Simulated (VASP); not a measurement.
Set up this calculation in VASP 6.6.1, as the native input.

| Quantity | Value |
| --- | --- |
| Task | single point |
| Functional | PBEsol |
| Potentials or basis | VASP PAW PBE potentials, release 64 (Sr_sv) |
| Cutoff | 520 eV |
| k mesh | 12 × 12 × 8 |
| Occupations | gaussian, width 0.15 eV |
| Spin | no spin polarisation |
| Dipole correction | no |
| Further INCAR settings | ALGO = Fast; EDIFF = 1e-06; NBANDS = 17 |

The structure of Sr lies in POSCAR:

```
Sr
1.0
    4.3100002207      0.0000000000      0.0000000000
   -2.1550001104      3.7325696814      0.0000000000
    0.0000000000      0.0000000000      6.4860000000
Sr
2
Direct
    0.3333333333      0.6666666667      0.2500000000
    0.6666666667      0.3333333333      0.7500000000
```

This isn't the form of Sr at room conditions, which is fcc.

This cell differs from its parent crystal: strain +0.000 along x and y, -0.080 along z.

These files were run (other wordings do the same):

INCAR

```
SYSTEM = Sr
ALGO = Fast ; EDIFF = 1E-6
ENCUT = 520 ; GGA = PS
ISIF = 2 ; ISMEAR = 0
LASPH = .True. ; LCHARG = .False.
LREAL = .False. ; LWAVE = .False.
NBANDS = 17 ; NELM = 100
PREC = Accurate ; SIGMA = 0.15
```

KPOINTS

```
k-points
0
Gamma
  12 12 8
  0 0 0
```

Potentials or basis: VASP PAW PBE potentials, release 64 (Sr_sv).

Launch:

```sh
$ cat potpaw_PBE.64/Sr_sv/POTCAR > POTCAR
$ mpirun -np 1 vasp_std > vasp.out
```

It gave:

```json
{"Pressure": "0.2 GPa", "Band gap on the k mesh": "zero (bands 10 and 11 overlap by 0.33 eV)"}
```

Caveat: the cell differs from its parent crystal (strain +0.000 along x and y, -0.080 along z); the PAW data sets were made with another functional, which shifts forces and pressure a little.

Run time: 3.8 min on 1 thread of Intel Xeon 8259CL, with other jobs on the host, peak memory 0.31 GiB.
